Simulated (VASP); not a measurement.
# Al3B2W (R-3m) in VASP: further runs

The runs below take Al3B2W through relaxation of cell and atoms, with PBE.

Program: VASP 6.6.1. These are calculated values, not measurements. Logs are shortened: lines on timing, memory, paths and dates and some standing lists are left out, and cuts for length are marked.

## (1) The cell of the first run

Symmetry: R-3m, No. 166, trigonal system. The conventional cell has a = 4.843 Å, b = 4.843 Å, c = 11.896 Å, α = 90.00°, β = 90.00°, γ = 120.00°. Within 3.2 Å of Al (site symmetry 2/m) lie 4 Al at 2.42 Å and 2 W at 2.43 Å and 6 B at 2.84 to 2.86 Å. B (site symmetry 3m) has 9 Al at 2.84 to 2.86 Å and 3 W at 2.84 Å and 4 B at 2.95 to 2.97 Å within 3.7 Å. Within 3.2 Å of W (site symmetry -3m) lie 6 Al at 2.43 Å and 6 B at 2.84 Å.

The cell was generated, and may not be a known phase.

## (2) Relaxation of cell and atoms, PBE

INCAR reads:

```
SYSTEM = Al3B2W
  ALGO = Normal
  EDIFF = 1E-7
  EDIFFG = -0.08
  ENCUT = 500
  GGA = PE
  GGA_COMPAT = .False.
  IBRION = 2
  ISIF = 3
  ISMEAR = 0
  LASPH = .True.
  LCHARG = .False.
  LREAL = .False.
  LWAVE = .False.
  NELM = 120
  NELMIN = 4
  NSW = 36
  PREC = Accurate
  SIGMA = 0.2
```

KPOINTS reads:

```
k-points
0
Gamma
  4 4 4
  0 0 0
```

POSCAR reads:

```
Al3B2W
1.0
    2.4213112000      1.3979446700      3.9653183800
   -2.4213112000      1.3979446700      3.9653183800
    0.0000000000     -2.7958893400      3.9653183800
Al B W
3 2 1
Direct
    0.5000000000      0.0000000000      0.5000000000
    0.0000000000      0.5000000000      0.5000000000
    0.5000000000      0.5000000000      0.0000000000
    0.1240085700      0.1240085700      0.1240085700
    0.8759914300      0.8759914300      0.8759914300
    0.5000000000      0.5000000000      0.5000000000
```

Potentials or basis: VASP PAW PBE potentials, release 64 (Al, B, W_sv).

Started as:

```console
$ cat potpaw_PBE.64/Al/POTCAR potpaw_PBE.64/B/POTCAR potpaw_PBE.64/W_sv/POTCAR > POTCAR
$ mpirun -np 1 vasp_std > vasp.out
```

OUTCAR:

```text
SYSTEM = Al3B2W
   EDIFF = 1E-7
   EDIFFG = -0.08
   ENCUT = 500
   GGA = PE
   IBRION = 2
   ISIF = 3
   ISMEAR = 0
   LASPH = .True.
   LREAL = .False.
   NELM = 120
   NELMIN = 4
   NSW = 36
   PREC = Accurate

 ion  position               nearest neighbor table
   1  0.500  0.000  0.500-   3 2.42   3 2.42   2 2.42   2 2.42   6 2.43   6 2.43
   2  0.000  0.500  0.500-   3 2.42   3 2.42   1 2.42   1 2.42   6 2.43   6 2.43
   3  0.500  0.500  0.000-   1 2.42   2 2.42   1 2.42   2 2.42   6 2.43   6 2.43
   4  0.124  0.124  0.124-
   5  0.876  0.876  0.876-
   6  0.500  0.500  0.500-   3 2.43   3 2.43   1 2.43   2 2.43   1 2.43   2 2.43

  LATTYP: Found a trigonal (rhomboedric) cell.
 ALAT       =     4.8518807778
 COS(alpha) =     0.5019063833

  Lattice vectors:

 A1 = (   2.4213112000,   1.3979446700,   3.9653183800)
 A2 = (  -2.4213112000,   1.3979446700,   3.9653183800)
 A3 = (   0.0000000000,  -2.7958893400,   3.9653183800)

Analysis of symmetry for initial positions (statically):
=====================================================================
 Subroutine PRICEL returns:
 Original cell was already a primitive cell.

 Routine SETGRP: Setting up the symmetry group for a
 trigonal (rhombohedral) supercell.

 Subroutine GETGRP returns: Found 12 space group operations
 (whereof 12 operations were pure point group operations)
 out of a pool of 12 trial point group operations.

The static configuration has the point symmetry D_3d.

Analysis of symmetry for dynamics (positions and initial velocities):
=====================================================================
 Subroutine PRICEL returns:
 Original cell was already a primitive cell.

 Routine SETGRP: Setting up the symmetry group for a
 trigonal (rhombohedral) supercell.

 Subroutine GETGRP returns: Found 12 space group operations
 (whereof 12 operations were pure point group operations)
 out of a pool of 12 trial point group operations.

The dynamic configuration has the point symmetry D_3d.

 Subroutine INISYM returns: Found 12 space group operations
 (whereof 12 operations are pure point group operations),
 and found     1 'primitive' translations

----------------------------------------------------------------------------------------

                                     Primitive cell

  volume of cell :      80.5323

  direct lattice vectors                    reciprocal lattice vectors
     2.421311200  1.397944670  3.965318380     0.206499685  0.119222649  0.084062187
    -2.421311200  1.397944670  3.965318380    -0.206499685  0.119222649  0.084062187
     0.000000000 -2.795889340  3.965318380     0.000000000 -0.238445298  0.084062187

  length of vectors
     4.851880778  4.851880778  4.851880775     0.252829213  0.252829213  0.252829214

  position of ions in fractional coordinates (direct lattice)
     0.500000000  0.000000000  0.500000000
     0.000000000  0.500000000  0.500000000
     0.500000000  0.500000000  0.000000000
     0.124008570  0.124008570  0.124008570
     0.875991430  0.875991430  0.875991430
     0.500000000  0.500000000  0.500000000

  ion indices of the primitive-cell ions
   primitive index   ion index
                 1           1
                 2           2
                 3           3
                 4           4
                 5           5
                 6           6

----------------------------------------------------------------------------------------

 KPOINTS: k-points

Automatic generation of k-mesh.
 Grid dimensions read from file:
 generate k-points for:    4    4    4

 Generating k-lattice:

  Cartesian coordinates                     Fractional coordinates (reciprocal lattice)
     0.051624921  0.029805662  0.021015547     0.250000000  0.000000000  0.000000000
    -0.051624921  0.029805662  0.021015547     0.000000000  0.250000000  0.000000000
     0.000000000 -0.059611324  0.021015547     0.000000000  0.000000000  0.250000000

  Length of vectors
     0.063207303  0.063207303  0.063207303

  Shift w.r.t. Gamma in fractional coordinates (k-lattice)
[... 43 lines left out ...]
   IALGO  =     38    algorithm
   IMIX   =      4    mixing-type and parameters
     AMIX     =   0.40;   BMIX     =  1.00
     AMIX_MAG =   1.60;   BMIX_MAG =  1.00
  volume/ion in A,a.u.               =      13.42        90.58
  Fermi-wavevector in a.u.,A,eV,Ry     =   1.164709  2.200981 18.456951  1.356548
  Thomas-Fermi vector in A             =   2.301244
   LORBIT       =      0    0 simple, 1 ext, 2 COOP (PROOUT), +10 PAW based schemes
   GGA     = PE    functional components
   LHFCALC =     F    Hartree Fock is set to
   AEXX    =    0.0000 exact exchange contribution
   IVDW    =     0    specifies the selected vdW correction
   LEPSILON=     F    determine dielectric tensor
   LRPA    =     F    only Hartree local field effects (RPA)
 conjugate gradient relaxation of ions
 non-spin polarized calculation
 Gauss-broadening in eV      SIGMA  =   0.20
  energy-cutoff  :      500.00
  volume of cell :       80.53
 maximum number of plane-waves:      2085
   NGX = 17   NGY = 17   NGZ = 17

--------------------------------------- Ionic step        1  -------------------------------------------

 number of electron      29.0000000 magnetization

 Free energy of the ion-electron system (eV)
  ---------------------------------------------------
  ext. energy  EPLUGINS =         0.00000000
  ---------------------------------------------------
  free energy    TOTEN  =       -30.36340250 eV

  energy without entropy =      -30.32578340  energy(sigma->0) =      -30.34459295

------------------------ aborting loop because EDIFF is reached ----------------------------------------

  FORCE on cell =-STRESS in cart. coord.  units (eV):
  Direction    XX          YY          ZZ          XY          YZ          ZX
  --------------------------------------------------------------------------------------
  -------------------------------------------------------------------------------------
  Total        4.9321554      4.9321553      4.4228869     -0.0000000     -0.0000000      0.0000000
  in kB       98.1244927     98.1244923     87.9926733     -0.0000000     -0.0000000      0.0000000
  external PRESSURE =      94.7472194 kB  Pullay stress =       0.0000000 kB
[... 101 lines left out ...]
  FREE ENERGIE OF THE ION-ELECTRON SYSTEM (eV)
  ---------------------------------------------------
  free  energy   TOTEN  =       -30.5642222967 eV

  energy  without entropy=      -30.5306953996  energy(sigma->0) =      -30.54745885

[... ionic steps 4 to 13 ...]

--------------------------------------- Ionic step       14  -------------------------------------------

 number of electron      28.9999999 magnetization

------------------------ aborting loop because EDIFF is reached ----------------------------------------

  FORCE on cell =-STRESS in cart. coord.  units (eV):
  Direction    XX          YY          ZZ          XY          YZ          ZX
  --------------------------------------------------------------------------------------
  -------------------------------------------------------------------------------------
  Total       -0.0123773     -0.0123773     -0.1002702      0.0000000     -0.0000000     -0.0000000
  in kB       -0.2217435     -0.2217435     -1.7963759      0.0000000     -0.0000000     -0.0000000
  external PRESSURE =      -0.7466209 kB  Pullay stress =       0.0000000 kB
[... 65 lines left out ...]
  energy  without entropy=      -31.1411756538  energy(sigma->0) =      -31.15305203

--------------------------------------- Ionic step       16  -------------------------------------------

 number of electron      28.9999999 magnetization

 Free energy of the ion-electron system (eV)
  ---------------------------------------------------
  ext. energy  EPLUGINS =         0.00000000
  ---------------------------------------------------
  free energy    TOTEN  =       -31.16533068 eV

  energy without entropy =      -31.14160019  energy(sigma->0) =      -31.15346543

 E-fermi :   6.6201     XC(G=0): -10.6504

 val. band max:        6.4473451268   @ k =   0.5000   0.5000   0.5000
 cond. band min:       6.7788393440   @ k =   0.5000   0.5000   0.0000
 fundamental gap:      0.3314942172
 Fermi energy:         6.6201489361

 k-point     1 :       0.0000    0.0000    0.0000
  band No.  band energies     occupation
      1     -66.9306      2.00000
      2     -31.2474      2.00000
      3     -31.1557      2.00000
      4     -31.1557      2.00000
      5      -4.3883      2.00000
      6       0.7096      2.00000
[... 10 lines left out ...]
     17       6.8873      0.05890
     18       6.8873      0.05890
[... 283 lines left out ...]
  FREE ENERGIE OF THE ION-ELECTRON SYSTEM (eV)
  ---------------------------------------------------
  free  energy   TOTEN  =       -31.1653306754 eV

  energy  without entropy=      -31.1416001899  energy(sigma->0) =      -31.15346543

 reached required accuracy - stopping structural energy minimisation
```

Wall time 4 min (1 thread of Intel Xeon Platinum 8259CL at 2.50GHz (Skylake/Cascade Lake), shared host); peak memory 0.22 GiB.

What came out:

```
Free energy                           : -31.1653 eV
Relaxed volume                        : 14.89 Å³/atom
Relaxed cell                          : a = 5.062 Å, b = 5.062 Å, c = 5.062 Å, α = 58.88°, β = 58.88°, γ = 58.88°
Space group after relaxing (to 0.1 Å) : R-3m (No. 166)
Energy gained by relaxing             : 133.7 meV/atom
Ionic steps                           : 16
Pressure after relaxing               : -0.2 GPa
Largest force after relaxing          : 0.034 eV/Å
Band gap on the k mesh                : zero (an odd number of electrons rules out a gap without spin polarisation)
```

Forces on the atoms (eV/Å):
```
Al   0.000  0.000  0.000
Al   0.000  0.000  0.000
Al   0.000  0.000  0.000
B    0.000  0.000 -0.034
B    0.000  0.000  0.034
W    0.000  0.000  0.000
```

Stress tensor (GPa, compression positive):
```
 0.07  0.00  0.00
 0.00  0.07  0.00
 0.00  0.00 -0.84
```

Step by step:
```
step  energy change (eV)  largest force (eV/Å)  pressure (GPa)  volume (Å³)
   1              0.0000                0.7441            9.47        80.53
   2             -0.1647                0.7746           -4.65        90.14
   3             -0.2008                0.7760           -0.99        87.09
   4             -0.2690                0.7777           -0.89        87.33
   5             -0.3415                0.6636           -0.17        87.90
   6             -0.3735                0.6446           -0.22        87.98
   7             -0.4631                0.5640           -0.31        88.22
   8             -0.6021                0.3408           -0.13        88.70
   9             -0.6836                0.2604            1.51        89.66
  10             -0.7858                0.0596           -1.85        91.22
  11             -0.7860                0.0514           -1.96        91.29
  12             -0.8001                0.1045           -0.02        89.48
  13             -0.8002                0.1061            0.04        89.43
  14             -0.8009                0.0835           -0.07        89.43
  15             -0.8015                0.0370           -0.30        89.43
  16             -0.8019                0.0336           -0.24        89.36
```

Final structure:
```cif
data_structure
_symmetry_space_group_name_H-M 'P 1'
_symmetry_Int_Tables_number 1
_cell_length_a 5.0619
_cell_length_b 5.0619
_cell_length_c 5.0619
_cell_angle_alpha 58.877
_cell_angle_beta 58.877
_cell_angle_gamma 58.877
_cell_volume 89.36
loop_
_atom_site_label
_atom_site_type_symbol
_atom_site_fract_x
_atom_site_fract_y
_atom_site_fract_z
_atom_site_occupancy
Al1 Al 0.50000 0.00000 0.50000 1
Al2 Al 0.00000 0.50000 0.50000 1
Al3 Al 0.50000 0.50000 0.00000 1
B1 B 0.18084 0.18084 0.18084 1
B2 B 0.81916 0.81916 0.81916 1
W1 W 0.50000 0.50000 0.50000 1
```

Caveat: the k points lie up to 0.39 Å⁻¹ apart in the final cell, too coarse for converged energies and pressures of a metal; the highest band is partly filled, so the run has too few bands; spin-orbit coupling is left out, which moves the levels of the heavy elements; the relaxation stopped at a loose force limit of 0.08 eV/Å, so its end isn't a converged minimum.

(Continued in part 2 of 2.)

The gap in the log of VASP goes by the Fermi energy; the results here count the filled bands.